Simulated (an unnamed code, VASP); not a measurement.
RbCl: VASP beside the unnamed code

Contents of INCAR:

```
ALGO = Normal ; EDIFF = 1E-6
ENCUT = 500 ; GGA = PE
GGA_COMPAT = False ; ISIF = 2
ISMEAR = -1 ; LASPH = True
LCHARG = True ; LELF = True
LREAL = False ; LVHAR = True
LWAVE = False ; NBANDS = 15
NELM = 120 ; PREC = Accurate
SIGMA = 0.02
```

File KPOINTS:

```
k-points
0
Gamma
  5 5 5
```

File POSCAR:

```
RbCl
1.0
    0.0000000000      3.2740000000      3.2740000000
    3.2740000000      0.0000000000      3.2740000000
    3.2740000000      3.2740000000      0.0000000000
Rb Cl
1 1
Direct
    0.0000000000      0.0000000000      0.0000000000
    0.5000000000      0.5000000000      0.5000000000
```

File input.yaml:

```yaml
crystal:
  lattice:
    - [0.0, 3.274, 3.274]
    - [3.274, 0.0, 3.274]
    - [3.274, 3.274, 0.0]
  atoms:
    - { symbol: Rb, position: [0.0, 0.0, 0.0] }
    - { symbol: Cl, position: [0.5, 0.5, 0.5] }
kpoints:
  mp_grid: { grid: [5, 5, 5] }
scf:
  occupations: { method: fermi_dirac, width: 0.02 }
hamiltonian:
  xc: pbe
  pseudopotentials: { kind: all_electron, lapw: { basis_error: 0.002 } }
output:
  forces: true
  stress: true
  eigenvalues: true
```

Alike in both runs: task single point; functional PBE; k mesh 5 × 5 × 5; occupations fermi-dirac, width 0.02 eV; no spin polarisation.

|  | VASP | unnamed code |
| --- | --- | --- |
| version | VASP 6.6.1 | unnamed code |
| potentials or method | VASP PAW PBE potentials, release 64 (Rb_sv, Cl), cutoff 500 eV | all-electron LAPW, scalar-relativistic |

```tsv
	VASP	unnamed code	unnamed code less VASP
gap on the k mesh at the Fermi level (eV)	5.05	5.05	+0.003
least direct gap on the mesh (eV)	5.05	5.05	+0.003
pressure (GPa)	1.2	1.2	0.00
```

The unnamed code ran all-electron here, and VASP with PAW potentials.

Time and hardware:

- unnamed code: 1.6 s of wall time on 1 thread of an Intel Xeon Platinum 8488C (Sapphire Rapids), started by `dft run input.yaml --threads 1 --pin off --max-ram 2560MiB --backend cpu --events-out ev --progress --plain --runs-dir out`.

Each run was timed once on a host shared with other jobs, which can slow it. A run may also have computed things that aren't shown. The unnamed code was a development build. These times show the scale of the cost.
